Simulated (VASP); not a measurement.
Input of a VASP 6.6.1 run:

Contents of INCAR:

```
PREC = Accurate
ENCUT = 520
EDIFF = 1E-6
ISMEAR = 0
SIGMA = 0.01
LREAL = F
LASPH = T
NELM = 60
ALGO = Normal
ISIF = 2
LWAVE = F
LCHARG = T
GGA = PE
LELF = T
LVHAR = T
NBANDS = 33
```

The input KPOINTS:

```
regular mesh
0
Gamma
  6 6 6
```

Contents of POSCAR:

```
SrCl2
1.0
   -2.7882179032      2.7882179032      6.9221827173
    2.7882179032     -2.7882179032      6.9221827173
    2.7882179032      2.7882179032     -6.9221827173
Sr Cl
2 4
Direct
    0.7500000000      0.2500000000      0.5000000000
    0.0000000000      0.0000000000      0.0000000000
    0.5426323139      0.0426323139      0.5000000000
    0.7926323139      0.7926323139      0.0000000000
    0.2073676861      0.2073676861      0.0000000000
    0.9573676861      0.4573676861      0.5000000000
```

Potentials or basis: VASP PAW PBE potentials, release 64 (Sr_sv, Cl).

Launch:

```sh
$ cat potpaw_PBE.64/Sr_sv/POTCAR potpaw_PBE.64/Cl/POTCAR > POTCAR
$ mpirun -np 1 vasp_std > vasp.out
```

Problem. What does it give for the largest force?

Solution. 0.133 eV/Å.

Problem. Estimate the pressure.

Solution. 1.9 GPa.

Problem. Predict the band gap on the k mesh.

Solution. 5.65 eV (least direct gap 5.82 eV).

Forces on the atoms (eV/Å):
```
Sr   0.000  0.000  0.000
Sr   0.000  0.000  0.000
Cl   0.000  0.000 -0.133
Cl   0.000  0.000 -0.133
Cl   0.000  0.000  0.133
Cl   0.000  0.000  0.133
```

A k mesh can miss the band edges.

Cost: the PBE single point behind this (6 atoms in its input) took 5.9 min of wall time on one MPI rank of Intel Xeon Platinum 8375C (Ice Lake). The host was shared with other jobs.
